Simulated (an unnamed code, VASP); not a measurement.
# One calculation of Sc2As3Se3, two programs

```
CELL_PARAMETERS angstrom
4.54245 0.00000 0.00000
0.00000 4.55187 0.00000
0.00000 0.00000 9.07990
ATOMIC_POSITIONS crystal
Sc 0.00000 0.00000 0.74484
Sc 0.00000 0.00000 0.25516
As 0.50000 0.50000 0.74773
As 0.50000 0.50000 0.25227
As 0.00000 0.50000 0.00000
Se 0.00000 0.50000 0.50000
Se 0.50000 0.00000 0.00000
Se 0.50000 0.00000 0.50000
```

Change from the starting cell: species swapped into the La2Sn3Pb3 type (Pmmm, No. 47).

Alike in both runs: task relaxation of cell and atoms; functional PBE; k mesh 4 × 4 × 2; occupations gaussian, width 0.2 eV; no spin polarisation.

|  | VASP | unnamed code |
| --- | --- | --- |
| version | VASP 6.6.1 | unnamed code |
| potentials or method | VASP PAW PBE potentials, release 64 (Sc_sv, As, Se) | scalar-relativistic, plane waves, PAW |
| plane-wave cutoff (eV) | 600 | 420 |
| valence electrons in the cell | 55 | 115 |

The unnamed code gave:

| Item | Value |
| --- | --- |
| gap on the k mesh at the Fermi level, each at its own relaxed structure (eV) | none |
| relaxed volume (Å³/atom) | 20.78 |
| relaxed length of the cell vector where the two differ most in proportion (Å) | 5.722 |

Problem. Which values does VASP return?

Solution. gap on the k mesh at the Fermi level, each at its own relaxed structure (eV): none; relaxed volume (Å³/atom): 21.03; relaxed length of the cell vector where the two differ most in proportion (Å): 5.825.

A gap of «none» marks a metal or a gap that the smearing closes. VASP's potentials hold 55 valence electrons a cell and the unnamed code's 115, so a difference there can come from the potentials and not from the codes.

How long it took:

|  | VASP | unnamed code |
| --- | --- | --- |
| wall time | not given | 104 s |
| run on | 1 core | 1 thread |
| processor | Intel Xeon 6975P-C (Granite Rapids) | Intel Xeon 6975P-C (Granite Rapids) |
| launch command | `mpirun -np 1 vasp_std > vasp.out` | `dft run input.yaml --threads 1 --pin off --max-ram 2560MiB --backend cpu --events-out ev --progress --plain --runs-dir out` |

Each time is that of a single run on a shared host, so it is rough. The unnamed code's time covers its whole relaxation, of 13 steps. The unnamed code was a development build.
